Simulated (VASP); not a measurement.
Crystal: Mg3Sn2N2.

```
Mg Sn N
1.0
     3.91550   -3.63268    0.00000
     3.91550    3.63268    0.00000
    -2.43244    0.00000    4.33388
Mg Sn N
3 2 2
Direct
  0.16391 0.83609 0.00000
  0.83609 0.16391 0.00000
  0.50000 0.50000 0.00000
  0.81957 0.18043 0.50000
  0.18043 0.81957 0.50000
  0.69617 0.69617 0.02254
  0.30383 0.30383 0.97746
```

The cell was generated, and may not be a known phase.

* Program: VASP 6.6.1
* Task: relaxation of cell and atoms
* Functional: PBE
* Potentials or basis: VASP PAW PBE potentials, release 64 (Mg, Sn_d, N)
* Cutoff: 600 eV
* k mesh: 3 × 3 × 4
* Occupations: gaussian, width 0.2 eV
* Spin: no spin polarisation

At the start: pressure 34.9 GPa; volume 17.61 Å³/atom.

Problem. Where does the relaxation end?

Solution. Over 28 steps the energy falls by 1998.6 meV/atom and the volume is 19.63 Å³/atom (+11.5 %); space group C2/m (No. 12, to 0.1 Å) before and after.

The path:
```
step  energy change (eV)  largest force (eV/Å)  pressure (GPa)  volume (Å³)
   1              0.0000               20.5802           34.90       123.29
   2             -7.1408                2.6482           -7.13       202.15
   3             -7.1786                2.6228           -7.02       198.78
   4             -7.2131                2.5873           -6.90       195.67
   5             -7.9594                1.6059           -3.86       157.21
   6             -8.0682                1.9039            2.54       139.70
   7             -8.1559                1.4497           -1.60       148.43
   8             -8.1570                1.6043            0.84       142.64
   9             -8.1769                1.4947           -0.24       144.92
  10            -10.4307                1.6273           -2.96       147.40
  11            -11.7923                1.7101           -3.49       147.63
  12            -11.1112                2.8047            3.19       139.06
  13            -12.0906                2.2663           -2.53       146.19
  14            -12.1384                2.3059           -2.07       145.43
  15            -12.8498                1.7250           -0.45       140.39
  16            -12.8504                1.8032           -0.34       140.23
  17            -13.3158                1.2834           -0.07       137.71
  18            -13.5284                1.1193            0.89       134.85
  19            -13.7934                0.8300            0.36       135.69
  20            -13.7954                0.8883            0.37       135.76
  21            -13.9336                0.1947           -0.32       136.96
  22            -13.9392                0.2326           -0.43       137.23
  23            -13.9706                0.1942            0.60       136.04
  24            -13.9718                0.2262            0.87       135.74
  25            -13.9842                0.1590           -0.34       138.07
  26            -13.9846                0.1623           -0.17       137.71
  27            -13.9887                0.0811           -0.11       137.57
  28            -13.9902                0.0541           -0.07       137.41
```

Final structure:
```xyz
7
Lattice="3.2105 -4.6608 -0.8364 3.2105 4.6608 -0.8364 -2.8009 0.0000 5.3211" Properties=species:S:1:pos:R:3 pbc="T T T"
Mg    3.2105    3.3171   -0.8364
Mg    3.2105   -3.3171   -0.8364
Mg    3.2105    0.0000   -0.8364
Sn    1.8101   -2.9235    1.8241
Sn    1.8101    2.9235    1.8241
N     5.2472    0.0000   -0.5214
N    -1.6270    0.0000    4.1697
```

Caveat: the k points lie up to 0.39 Å⁻¹ apart in the final cell, too coarse for converged energies and pressures of a metal; a cell axis changed by over 15 % at a fixed basis, so the end point is rough; the relaxation stopped at a loose force limit of 0.08 eV/Å, so its end isn't a converged minimum.

Timing: the PBE cell relaxation behind this (7 atoms in its input) needed 12 min of wall time on one MPI rank of Intel Xeon 6975P-C (Granite Rapids). Launch command: `mpirun -np 1 vasp_std > vasp.out`. The host was shared, so the time is rough.
